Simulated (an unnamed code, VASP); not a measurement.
# One calculation of Zn, two programs

The input POSCAR:

```
Zn
1.0
    2.3996133724      0.0000000000      0.0000000000
   -1.1998066862      2.0781261397      0.0000000000
    0.0000000000      0.0000000000      7.8400944294
Zn
4
Direct
    0.0000000000      0.0000000000      0.0000000000
    0.3333333333      0.6666666667      0.2500000000
    0.0000000000      0.0000000000      0.5000000000
    0.6666666667      0.3333333333      0.7500000000
```

File INCAR.step1:

```
ALGO = Normal ; EDIFF = 1E-4
ENCUT = 600 ; GGA = PE
ISMEAR = 0 ; LASPH = True
LCHARG = False ; LREAL = False
LWAVE = True ; NELM = 60
PREC = Accurate ; SIGMA = 0.1
```

File INCAR.step2:

```
ALGO = Normal ; EDIFF = 1E-6
EDIFFG = -0.05 ; ENCUT = 600
IBRION = 2 ; ISIF = 3
ISMEAR = 0 ; ISTART = 1
LASPH = True ; LCHARG = False
LMIXTAU = True ; LREAL = False
LWAVE = False ; METAGGA = R2SCAN
NELM = 60 ; NSW = 80
PREC = Accurate ; SIGMA = 0.1
```

The input KPOINTS:

```
k-points
0
Gamma
  12 12 4
```

Input for the unnamed code:

```yaml
crystal:
  lattice:
    - [2.3996133724, 0.0, 0.0]
    - [-1.1998066862, 2.0781261397, 0.0]
    - [0.0, 0.0, 7.8400944294]
  atoms:
    - { symbol: Zn, position: [0.0, 0.0, 0.0] }
    - { symbol: Zn, position: [0.3333333333, 0.6666666667, 0.25] }
    - { symbol: Zn, position: [0.0, 0.0, 0.5] }
    - { symbol: Zn, position: [0.6666666667, 0.3333333333, 0.75] }
basis:
  ecutwfc: 500
kpoints:
  mp_grid: { grid: [12, 12, 4] }
hamiltonian:
  xc: r2scan
scf:
  occupations: { method: gaussian, width: 0.1 }
output:
  forces: true
  stress: true
  eigenvalues: true
relax:
  adjacent_minimum: "off"
  f_tol: 0.05
  max_steps: 60
  cell: { stress_tol: 0.5 }
```

Alike in both runs: task relaxation of cell and atoms; functional r2SCAN; k mesh 12 × 12 × 4; occupations gaussian, width 0.1 eV; no spin polarisation.

```csv
,VASP,unnamed code
version,VASP 6.6.1,unnamed code
potentials or method,"VASP PAW PBE potentials, release 64 (Zn)","scalar-relativistic, plane waves, PAW"
plane-wave cutoff (eV),600,500
valence electrons in the cell,48,48
```

VASP gave:

- gap on the k mesh at the Fermi level, each at its own relaxed structure (eV): none
- relaxed volume (Å³/atom): 14.18
- relaxed length of the cell vector where the two differ most in proportion (Å): 8.713

Question: Estimate the unnamed code's values.

Answer: gap on the k mesh at the Fermi level, each at its own relaxed structure (eV): none; relaxed volume (Å³/atom): 14.14; relaxed length of the cell vector where the two differ most in proportion (Å): 8.703.

VASP's potentials were made for PBE, not for r2SCAN. A gap of «none» marks a metal or a gap that the smearing closes.

Noted on VASP's run: the volume moved by over 15 %.

Cost of the runs:

|  | unnamed code | VASP |
| --- | --- | --- |
| wall time | 155 s | not given |
| run on | 1 thread | 1 core |
| processor | Intel Xeon at 2.5 GHz (Skylake/Cascade Lake) | AMD EPYC 9R45 (Zen 5) |
| launch command | `dft run input.yaml --threads 1 --pin off --max-ram 2560MiB --backend cpu --events-out ev --progress --plain --runs-dir out` | `mpirun -np 1 vasp_std > vasp.out` |

Each time is that of a single run on a host shared with other jobs, which can slow it. The unnamed code's time covers its whole relaxation, of 8 steps. The unnamed code was a development build.
